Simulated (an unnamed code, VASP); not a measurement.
# One calculation of HfB2, two programs

```
CELL_PARAMETERS angstrom
0.00000 5.30317 5.30317
5.30317 0.00000 5.30317
5.30317 5.30317 0.00000
ATOMIC_POSITIONS crystal
Hf 0.00000 0.00000 0.00000
Hf 0.25000 0.25000 0.25000
B 0.12500 0.12500 0.12500
B 0.12500 0.12500 0.62500
B 0.12500 0.62500 0.12500
B 0.62500 0.12500 0.12500
```

Alike in both runs: functional PBE; k mesh 4 × 4 × 4; occupations gaussian, width 0.1 eV; no spin polarisation.

The unnamed code relaxed the structure, and its values are those at the end. VASP's run is a single point on that final structure, the one shown.

|  | VASP | unnamed code |
| --- | --- | --- |
| version | VASP 6.6.1 | unnamed code |
| potentials or method | VASP PAW PBE potentials, release 64 (Hf_pv, B) | scalar-relativistic, plane waves, PAW |
| plane-wave cutoff (eV) | 520 | 420 |
| valence electrons in the cell | 32 | 64 |

|  | VASP | unnamed code | unnamed code less VASP |
| --- | --- | --- | --- |
| gap on the k mesh at the Fermi level (eV) | none | none | - |
| pressure (GPa) | 0.2 | 0.2 | -0.02 |

A gap of «none» marks a metal or a gap that the smearing closes. With one functional, cell and mesh, what is left measures potentials, basis and numerics. VASP's potentials hold 32 valence electrons a cell and the unnamed code's 64, so a difference there can come from the potentials and not from the codes.

Neither program's run includes spin-orbit coupling.

Cost of the runs:

- unnamed code: 48 s of wall time on 1 thread of an Arm Neoverse V2, started by `dft run input.yaml --threads 1 --pin off --max-ram 2048MiB --backend cpu --events-out ev --progress --plain --runs-dir out`.

Each time is that of a single run on a shared host, so it is rough. The unnamed code's time covers its whole relaxation, of 13 steps. The unnamed code was a development build.
